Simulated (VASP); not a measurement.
A run of VASP 6.6.1 is set up as follows.

File INCAR:

```
SYSTEM = NbH
ALGO     = Normal         ! electronic algorithm
EDIFF    = 1E-7           ! SCF threshold, eV
ENCUT    = 520            ! plane-wave cutoff, eV
GGA      = PE             ! functional
ISIF     = 2              ! what is computed and relaxed
ISMEAR   = 0              ! smearing method
LASPH    = .TRUE.         ! aspherical terms in the spheres
LCHARG   = .FALSE.        ! write CHGCAR
LREAL    = .FALSE.        ! projectors in reciprocal space
LWAVE    = .FALSE.        ! write WAVECAR
NBANDS   = 14             ! bands
NELM     = 100            ! most SCF steps
PREC     = Accurate       ! precision mode
SIGMA    = 0.1            ! smearing width, eV
```

Contents of KPOINTS:

```
k-points
0
G
  20 20 20
  0 0 0
```

The input POSCAR:

```
NbH
1.0
    2.7643964463      0.0000000000      0.0000000000
    0.0000000000      2.7643964463      0.0000000000
    0.0000000000      0.0000000000      2.7643964463
Nb H
1 1
Direct
    0.0000000000      0.0000000000      0.0000000000
    0.5000000000      0.5000000000      0.5000000000
```

Potentials or basis: VASP PAW PBE potentials, release 64 (Nb_sv, H).

Run with:

```console
$ cat potpaw_PBE.64/Nb_sv/POTCAR potpaw_PBE.64/H/POTCAR > POTCAR
$ mpirun -np 1 vasp_std > vasp.out
```

Task: Predict the pressure.

Result: -0.3 GPa.

Task: Predict the band gap on the k mesh.

Result: Zero (band 7 reaches 12.52 eV, above the bottom of band 8 at 8.01 eV).

Run time: the PBE single point behind this (2 atoms in its input) took 54 s on one MPI rank of AMD EPYC 9R45 (Zen 5). The host was shared with other jobs, which can slow a run.
